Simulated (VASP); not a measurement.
# HfMoC2 (P1) in VASP: further runs

HfMoC2 is run at these levels: PBE; tasks: single point.

Program: VASP 6.6.1. These are calculated values, not measurements. Logs are shortened: lines on timing, memory, paths and dates and some standing lists are left out, and cuts for length are marked.

**1. The cell of the first run**

The typed cell holds 4 atoms: a = 3.268 Å, b = 3.255 Å, c = 4.505 Å, α = 90.41°, β = 88.16°, γ = 91.41°.

**2. Single point, PBE**

INCAR

```
PREC     = Accurate       # precision mode
ENCUT    = 520            # plane-wave cutoff, eV
EDIFF    = 1E-7           # SCF threshold, eV
ISMEAR   = -1             # smearing method
SIGMA    = 0.1            # smearing width, eV
LREAL    = False          # projectors in reciprocal space
LASPH    = True           # aspherical terms in the spheres
NELM     = 80             # most SCF steps
ALGO     = Normal         # electronic algorithm
ISIF     = 2              # what is computed and relaxed
LWAVE    = False          # write WAVECAR
LCHARG   = True           # write CHGCAR
GGA      = PE             # functional
LELF     = True           # ELF
LVHAR    = True         
NBANDS   = 24             # bands
```

KPOINTS

```
Automatic mesh
0
Gamma
  5 5 4
```

POSCAR

```
HfMoC2
1.0
    3.2670000000     -0.0400900000      0.0517900000
   -0.0400900000      3.2546000000     -0.0112900000
    0.0727900000     -0.0158600000      4.5044000000
Hf Mo C
1 1 2
Direct
    0.0187300000      0.9801900000      0.9896300000
    0.5213800000      0.4956300000      0.5022600000
    0.9977210776      0.0183987742      0.4696624433
    0.4756000000      0.5198300000      0.0385700000
```

Potentials or basis: VASP PAW PBE potentials, release 64 (Hf_pv, Mo_sv, C).

Started as:

```bash
cat potpaw_PBE.64/Hf_pv/POTCAR potpaw_PBE.64/Mo_sv/POTCAR potpaw_PBE.64/C/POTCAR > POTCAR
mpirun -np 1 vasp_std > vasp.out
```

OUTCAR:

```text
PREC = Accurate
   ENCUT = 520
   EDIFF = 1E-7
   ISMEAR = -1
   LREAL = False
   LASPH = True
   NELM = 80
   ISIF = 2
   GGA = PE

 ion  position               nearest neighbor table
   1  0.019  0.980  0.990-   4 2.16   3 2.16   4 2.29   4 2.30   3 2.35   4 2.53   2 3.14   2 3.16
                             2 3.17   2 3.19   2 3.26   2 3.27   2 3.30   2 3.31
   2  0.521  0.496  0.502-   4 2.10   3 2.23   3 2.28   3 2.29   4 2.42   3 2.45   1 3.14   1 3.16
                             1 3.17   1 3.19   1 3.26   1 3.27   1 3.30   1 3.31
   3  0.998  0.018  0.470-   1 2.16   2 2.23   2 2.28   2 2.29   1 2.35   2 2.45
   4  0.476  0.520  0.039-   2 2.10   1 2.16   1 2.29   1 2.30   2 2.42   1 2.53

  LATTYP: Found a triclinic cell.
 ALAT       =     3.2676564098
 B/A-ratio  =     1.3786688222
 C/A-ratio  =     0.9960859027
 COS(alpha) =     0.0071874215
 COS(beta)  =     0.0246371702
 COS(gamma) =     0.0320446042

  Lattice vectors:

 A1 = (   3.2670000000,  -0.0400900000,   0.0517900000)
 A2 = (   0.0727900000,  -0.0158600000,   4.5044000000)
 A3 = (   0.0400900000,  -3.2546000000,   0.0112900000)

Analysis of symmetry for initial positions (statically):
=====================================================================
 Subroutine PRICEL returns:
 Original cell was already a primitive cell.

 Routine SETGRP: Setting up the symmetry group for a
 triclinic supercell.

 Subroutine GETGRP returns: Found  1 space group operations
 (whereof  1 operations were pure point group operations)
 out of a pool of  2 trial point group operations.

The static configuration has the point symmetry C_1 .

Analysis of symmetry for dynamics (positions and initial velocities):
=====================================================================
 Subroutine PRICEL returns:
 Original cell was already a primitive cell.

 Routine SETGRP: Setting up the symmetry group for a
 triclinic supercell.

 Subroutine GETGRP returns: Found  1 space group operations
 (whereof  1 operations were pure point group operations)
 out of a pool of  2 trial point group operations.

The dynamic configuration has the point symmetry C_1 .

 Subroutine INISYM returns: Found  1 space group operations
 (whereof  1 operations are pure point group operations),
 and found     1 'primitive' translations

----------------------------------------------------------------------------------------

                                     Primitive cell

  volume of cell :      47.8743

  direct lattice vectors                    reciprocal lattice vectors
     3.267000000 -0.040090000  0.051790000     0.306215526  0.003754828 -0.004935147
    -0.040090000  3.254600000 -0.011290000     0.003754836  0.307307215  0.001021352
     0.072790000 -0.015860000  4.504400000    -0.003511347  0.000727075  0.222064453

  length of vectors
     3.267656410  3.254866485  4.505016014     0.306278309  0.307331851  0.222093403

  position of ions in fractional coordinates (direct lattice)
     0.018730000  0.980190000  0.989630000
     0.521380000  0.495630000  0.502260000
     0.997721078  0.018398774  0.469662443
     0.475600000  0.519830000  0.038570000

  ion indices of the primitive-cell ions
   primitive index   ion index
                 1           1
                 2           2
                 3           3
                 4           4

----------------------------------------------------------------------------------------

 KPOINTS: Automatic mesh

Automatic generation of k-mesh.
 Grid dimensions read from file:
 generate k-points for:    5    5    4

 Generating k-lattice:

  Cartesian coordinates                     Fractional coordinates (reciprocal lattice)
     0.061243105  0.000750966 -0.000987029     0.200000000 -0.000000000  0.000000000
     0.000750967  0.061461443  0.000204270    -0.000000000  0.200000000  0.000000000
    -0.000877837  0.000181769  0.055516113    -0.000000000  0.000000000  0.250000000

  Length of vectors
     0.061255662  0.061466370  0.055523351

  Shift w.r.t. Gamma in fractional coordinates (k-lattice)
     0.000000000  0.000000000  0.000000000

 Subroutine IBZKPT returns following result:
 ===========================================

 Found     51 irreducible k-points:

 Following reciprocal coordinates:
            Coordinates               Weight
  0.000000  0.000000  0.000000      1.000000
  0.200000  0.000000  0.000000      2.000000
  0.400000  0.000000  0.000000      2.000000
  0.000000  0.200000 -0.000000      2.000000
  0.200000  0.200000 -0.000000      2.000000
  0.400000  0.200000  0.000000      2.000000
[... 16 lines left out ...]
 -0.200000  0.200000  0.250000      2.000000
  0.000000  0.400000  0.250000      2.000000
 [... further k-points ...]
   k-points           NKPTS =     51   k-points in BZ     NKDIM =     51   number of bands    NBANDS=     24
   number of dos      NEDOS =    301   number of ions     NIONS =      4
   total plane-waves  NPLWV =  20736
   dimension x,y,z NGX =    24 NGY =   24 NGZ =   36
   dimension x,y,z NGXF=    48 NGYF=   48 NGZF=   72
   ions per type =               1   1   2
   NGX,Y,Z   is equivalent  to a cutoff of  12.21, 12.26, 13.28 a.u.
   NGXF,Y,Z  is equivalent  to a cutoff of  24.42, 24.52, 26.57 a.u.
 SYSTEM =  unknown system
   PREC   = accura    normal or accurate (medium, high low for compatibility)
   ISTART =      0    job   : 0-new  1-cont  2-samecut
   ICHARG =      2    charge: 1-file 2-atom 10-const
   ISPIN  =      1    spin polarized calculation?
   LNONCOLLINEAR =      F non collinear calculations
   LSORBIT =      F    spin-orbit coupling
   LASPH  =      T    aspherical Exc in radial PAW
   ENCUT  =  520.0 eV  38.22 Ry    6.18 a.u.   6.08  6.05  8.38*2*pi/ulx,y,z
   NELM   =     80;   NELMIN=  2; NELMDL= -5     # of ELM steps
   EDIFF  = 0.1E-06   stopping-criterion for ELM
   LREAL  =      F    real-space projection
   EDIFFG = 0.1E-05   stopping-criterion for IOM
   NSW    =      0    number of steps for IOM
   IBRION =     -1    ionic relax: 0-MD 1-quasi-New 2-CG
   NFREE  =      0    steps in history (QN), initial steepest desc. (CG)
   ISIF   =      2    stress and relaxation
   ISYM   =      2    0-nonsym 1-usesym 2-fastsym
   POTIM  = 0.5000    time-step for ionic-motion
   TEBEG  =    0.0;   TEEND  =   0.0 temperature during run
   PSTRESS=    0.0 pullay stress
   NELECT =      32.0000    total number of electrons
   NUPDOWN=      -1.0000    fix difference up-down
   EMIN   =  10.00;   EMAX   =-10.00  energy-range for DOS
   EFERMI =   0.00;   METHOD = LEGACY
   ISMEAR =    -1;   SIGMA  =   0.10  broadening in eV -4-tet -1-fermi 0-gaus
   EFERMI_NEDOS =   21; number of points for ismear=-14 and -15
   IALGO  =     38    algorithm
   IMIX   =      4    mixing-type and parameters
     AMIX     =   0.40;   BMIX     =  1.00
     AMIX_MAG =   1.60;   BMIX_MAG =  1.00
  volume/ion in A,a.u.               =      11.97        80.77
  Fermi-wavevector in a.u.,A,eV,Ry     =   1.431388  2.704932 27.876603  2.048873
  Thomas-Fermi vector in A             =   2.551130
   LORBIT       =      0    0 simple, 1 ext, 2 COOP (PROOUT), +10 PAW based schemes
   GGA     = PE    functional components
   LHFCALC =     F    Hartree Fock is set to
   AEXX    =    0.0000 exact exchange contribution
   IVDW    =     0    specifies the selected vdW correction
   LEPSILON=     F    determine dielectric tensor
   LRPA    =     F    only Hartree local field effects (RPA)
 non-spin polarized calculation
  energy-cutoff  :      520.00
  volume of cell :       47.87
 maximum number of plane-waves:      1308
   NGX = 13   NGY = 13   NGZ = 17

 number of electron      32.0000003 magnetization

 Free energy of the ion-electron system (eV)
  ---------------------------------------------------
  ext. energy  EPLUGINS =         0.00000000
  ---------------------------------------------------
  free energy    TOTEN  =       -40.18987213 eV

  energy without entropy =      -40.13149706  energy(sigma->0) =      -40.16068460

 E-fermi :   8.8426     XC(G=0): -12.6514

 val. band max:        8.8419195523   @ k =   0.0000  -0.2000   0.2500
 cond. band min:       8.8480617741   @ k =   0.0000   0.2000   0.2500
 fundamental gap:      0.0061422218
 Fermi energy:         8.8425577774

 k-point     1 :       0.0000    0.0000    0.0000
  band No.  band energies     occupation
      1     -53.1879      2.00000
      2     -27.2107      2.00000
      3     -27.2024      2.00000
      4     -27.1985      2.00000
      5     -21.6089      2.00000
      6     -21.3892      2.00000
[... 16 lines left out ...]
     23      13.2083      0.00000
     24      13.3503      0.00000

 k-point     2 :       0.2000    0.0000    0.0000
  band No.  band energies     occupation
      1     -53.1835      2.00000
      2     -27.2680      2.00000
      3     -27.1993      2.00000
      4     -27.1934      2.00000
      5     -21.6019      2.00000
      6     -21.5216      2.00000
[... 16 lines left out ...]
     23      13.2782      0.00000
     24      15.5069      0.00000

 k-point     3 :       0.4000    0.0000    0.0000
  band No.  band energies     occupation
      1     -53.1763      2.00000
      2     -27.3737      2.00000
      3     -27.1858      2.00000
      4     -27.1788      2.00000
      5     -21.7420      2.00000
      6     -21.5895      2.00000
[... 16 lines left out ...]
     23      14.6952      0.00000
     24      15.5803      0.00000

 k-point     4 :       0.0000    0.2000   -0.0000
  band No.  band energies     occupation
      1     -53.1832      2.00000
      2     -27.2761      2.00000
      3     -27.1965      2.00000
      4     -27.1899      2.00000
      5     -21.6012      2.00000
      6     -21.5185      2.00000
[... 16 lines left out ...]
     23      13.3427      0.00000
     24      15.5266      0.00000

 k-point     5 :       0.2000    0.2000   -0.0000
  band No.  band energies     occupation
      1     -53.1788      2.00000
      2     -27.2703      2.00000
      3     -27.2557      2.00000
      4     -27.1861      2.00000
      5     -21.5924      2.00000
      6     -21.5165      2.00000
[... 16 lines left out ...]
     23      13.3020      0.00000
     24      15.0929      0.00000

 k-point     6 :       0.4000    0.2000    0.0000
  band No.  band energies     occupation
      1     -53.1717      2.00000
      2     -27.3645      2.00000
      3     -27.2527      2.00000
      4     -27.1732      2.00000
      5     -21.7161      2.00000
      6     -21.5764      2.00000
[... 16 lines left out ...]
     23      13.6730      0.00000
     24      15.6697      0.00000
[... 379 lines left out ...]
 k-point    21 :       0.4000    0.2000    0.2500
  band No.  band energies     occupation
      1     -53.1717      2.00000
      2     -27.3660      2.00000
      3     -27.2522      2.00000
      4     -27.1783      2.00000
      5     -21.7108      2.00000
      6     -21.5798      2.00000
[... 16 lines left out ...]
     23      14.6514      0.00000
     24      16.4846      0.00000

 k-point    22 :      -0.4000    0.2000    0.2500
  band No.  band energies     occupation
      1     -53.1717      2.00000
      2     -27.3658      2.00000
      3     -27.2516      2.00000
      4     -27.1778      2.00000
      5     -21.7110      2.00000
      6     -21.5808      2.00000
[... 16 lines left out ...]
     23      14.4077      0.00000
     24      16.8120      0.00000

 k-point    23 :      -0.2000    0.2000    0.2500
  band No.  band energies     occupation
      1     -53.1788      2.00000
      2     -27.2718      2.00000
      3     -27.2537      2.00000
      4     -27.1883      2.00000
      5     -21.6037      2.00000
      6     -21.5170      2.00000
[... 16 lines left out ...]
     23      13.9244      0.00000
     24      15.3000      0.00000

 k-point    24 :       0.0000    0.4000    0.2500
  band No.  band energies     occupation
      1     -53.1757      2.00000
      2     -27.3887      2.00000
      3     -27.1863      2.00000
      4     -27.1762      2.00000
      5     -21.7370      2.00000
      6     -21.5900      2.00000
[... 16 lines left out ...]
     23      15.0050      0.00000
     24      16.2489      0.00000

 [... further k-points ...]
[... 5 lines left out ...]
  --------------------------------------------------------------------------------------
  -------------------------------------------------------------------------------------
  Total       -3.8041901     -3.5743971     -0.1243073      0.0791435      0.1444179     -1.3002419
  in kB     -127.3124088   -119.6220709     -4.1601146      2.6486439      4.8331434    -43.5143665
  external PRESSURE =     -83.6981981 kB  Pullay stress =       0.0000000 kB

 VOLUME and BASIS-vectors are now :
 -----------------------------------------------------------------------------
  energy-cutoff  :      520.00
  volume of cell :       47.87
      direct lattice vectors                 reciprocal lattice vectors
     3.267000000 -0.040090000  0.051790000     0.306215526  0.003754828 -0.004935147
    -0.040090000  3.254600000 -0.011290000     0.003754836  0.307307215  0.001021352
     0.072790000 -0.015860000  4.504400000    -0.003511347  0.000727075  0.222064453

 POSITION                                       TOTAL-FORCE (eV/Angst)
 -----------------------------------------------------------------------------------
      0.09393      3.17368      4.44759        -0.951917      1.117886     -0.019897
      1.72004      1.58421      2.28379        -0.260510     -0.021957     -0.227121
      3.29300      0.01243      2.16701        -0.109457     -0.154907      2.109821
      1.53575      1.67216      0.19250         1.321883     -0.941022     -1.862803
 -----------------------------------------------------------------------------------
    total drift:                                0.000012     -0.000111     -0.000024

  FREE ENERGIE OF THE ION-ELECTRON SYSTEM (eV)
  ---------------------------------------------------
  free  energy   TOTEN  =       -40.1898721343 eV

  energy  without entropy=      -40.1314970635  energy(sigma->0) =      -40.16068460
```

It took 20 s on 1 thread of Intel Xeon 6975P-C (Granite Rapids), shared host; peak memory 0.19 GiB.

Results:

- Free energy: -40.1899 eV
- Pressure: -8.4 GPa
- Largest force: 2.470 eV/Å
- Band gap on the k mesh: zero (band 16 reaches 9.56 eV, above the bottom of band 17 at 7.99 eV)

Forces in eV/Å, atoms in the order of the input:
```
Hf  -0.952  1.118 -0.020
Mo  -0.261 -0.022 -0.227
C   -0.109 -0.155  2.110
C    1.322 -0.941 -1.863
```

Stress tensor (GPa, compression positive):
```
-12.73   0.26  -4.35
  0.26 -11.96   0.48
 -4.35   0.48  -0.42
```

Caveat: the k points lie up to 0.39 Å⁻¹ apart; spin-orbit coupling is left out, which moves the levels of the heavy elements; forces of over 1 eV/Å act on the atoms, so gaps and moduli don't describe the material at rest.

**3. Single point, PBE**

INCAR

```
ALGO     = Normal         # electronic algorithm
EDIFF    = 1E-6           # SCF threshold, eV
ENCUT    = 520            # plane-wave cutoff, eV
GGA      = PE             # functional
ISIF     = 2              # what is computed and relaxed
ISMEAR   = -1             # smearing method
LASPH    = True           # aspherical terms in the spheres
LCHARG   = False          # write CHGCAR
LREAL    = False          # projectors in reciprocal space
LWAVE    = False          # write WAVECAR
NBANDS   = 24             # bands
NELM     = 60             # most SCF steps
PREC     = Accurate       # precision mode
SIGMA    = 0.1            # smearing width, eV
```

KPOINTS

```
k-points
0
Gamma
  5 5 4
```

POSCAR, as its differences from that of step 2:

```diff
@@ -10,3 +10,3 @@
     0.5213800000      0.4956300000      0.5022600000
-    0.9977210776      0.0183987742      0.4696624433
+    0.9946589224      0.0183612258      0.4696975567
     0.4756000000      0.5198300000      0.0385700000
```

Potentials or basis: VASP PAW PBE potentials, release 64 (Hf_pv, Mo_sv, C).

Started as:

```bash
cat potpaw_PBE.64/Hf_pv/POTCAR potpaw_PBE.64/Mo_sv/POTCAR potpaw_PBE.64/C/POTCAR > POTCAR
mpirun -np 1 vasp_std > vasp.out
```

Wall time 18 s (1 thread of Intel Xeon 6975P-C (Granite Rapids), shared host); peak memory 0.19 GiB.

It converged, with:

* Free energy: -40.1908 eV
* Pressure: -8.3 GPa
* Largest force: 2.462 eV/Å
* Band gap on the k mesh: zero (band 16 reaches 9.55 eV, above the bottom of band 17 at 8.00 eV)

Forces on the atoms (eV/Å):
```
Hf  -0.974  1.120 -0.015
Mo  -0.254 -0.043 -0.226
C   -0.081 -0.132  2.100
C    1.309 -0.944 -1.859
```

Stress tensor (GPa, compression positive):
```
-12.52   0.24  -4.33
  0.24 -11.85   0.48
 -4.33   0.48  -0.48
```

Levels at points of the mesh, in eV from the Fermi level:
| k point | band 12 | band 13 | band 14 | band 15 | band 16 | band 17 | band 18 | band 19 | band 20 | band 21 |
| --- | --- | --- | --- | --- | --- | --- | --- | --- | --- | --- |
| (0.00, 0.00, 0.00) | -2.17 | -1.92 | -1.24 | -1.00 | -0.81 | -0.49 | 0.17 | 0.71 | 1.13 | 1.32 |
| (0.00, 0.00, 0.50) | -3.51 | -2.73 | -2.51 | -1.65 | -1.51 | -0.85 | -0.16 | 1.51 | 2.36 | 3.64 |

Caveat: the k points lie up to 0.39 Å⁻¹ apart; spin-orbit coupling is left out, which moves the levels of the heavy elements; forces of over 1 eV/Å act on the atoms, so gaps and moduli don't describe the material at rest.

**4. Single point, PBE**

INCAR

```
  PREC = Accurate
  ENCUT = 520
  EDIFF = 1E-6
  ISMEAR = -1
  SIGMA = 0.1
  LREAL = F
  LASPH = T
  NELM = 80
  ALGO = Normal
  ISIF = 2
  LWAVE = F
  LCHARG = F
  GGA = PE
  NBANDS = 24
```

KPOINTS

```
Automatic mesh
0
Gamma
  5 5 4
```

POSCAR, as its differences from that of step 3:

```diff
@@ -10,3 +10,3 @@
     0.5213800000      0.4956300000      0.5022600000
-    0.9946589224      0.0183612258      0.4696975567
+    1.0023143105      0.0184550967      0.4696097731
     0.4756000000      0.5198300000      0.0385700000
```

Started as:

```bash
cat potpaw_PBE.64/Hf_pv/POTCAR potpaw_PBE.64/Mo_sv/POTCAR potpaw_PBE.64/C/POTCAR > POTCAR
mpirun -np 1 vasp_std > vasp.out
```

Run time: 23 s. Hardware: 1 thread of Intel Xeon 6975P-C (Granite Rapids), shared host; peak memory 0.19 GiB.

Results (log left out):

- Free energy: -40.1879 eV
- Pressure: -8.4 GPa
- Largest force: 2.483 eV/Å
- Band gap on the k mesh: zero (band 16 reaches 9.56 eV, above the bottom of band 17 at 7.99 eV)

Forces in eV/Å, atoms in the order of the input:
```
Hf  -0.920  1.116 -0.027
Mo  -0.268  0.005 -0.230
C   -0.155 -0.184  2.124
C    1.343 -0.937 -1.867
```

Stress tensor (GPa, compression positive):
```
-12.95   0.31  -4.38
  0.31 -12.05   0.49
 -4.38   0.49  -0.28
```

Levels at points of the mesh, in eV from the Fermi level:
| k point | band 14 | band 15 | band 16 | band 17 | band 18 | band 19 |
| --- | --- | --- | --- | --- | --- | --- |
| (0.00, 0.00, 0.00) | -1.16 | -0.99 | -0.82 | -0.52 | 0.11 | 0.67 |
| (0.00, 0.00, 0.50) | -2.52 | -1.64 | -1.54 | -0.85 | -0.23 | 1.51 |

Caveat: the k points lie up to 0.39 Å⁻¹ apart; spin-orbit coupling is left out, which moves the levels of the heavy elements; forces of over 1 eV/Å act on the atoms, so gaps and moduli don't describe the material at rest.
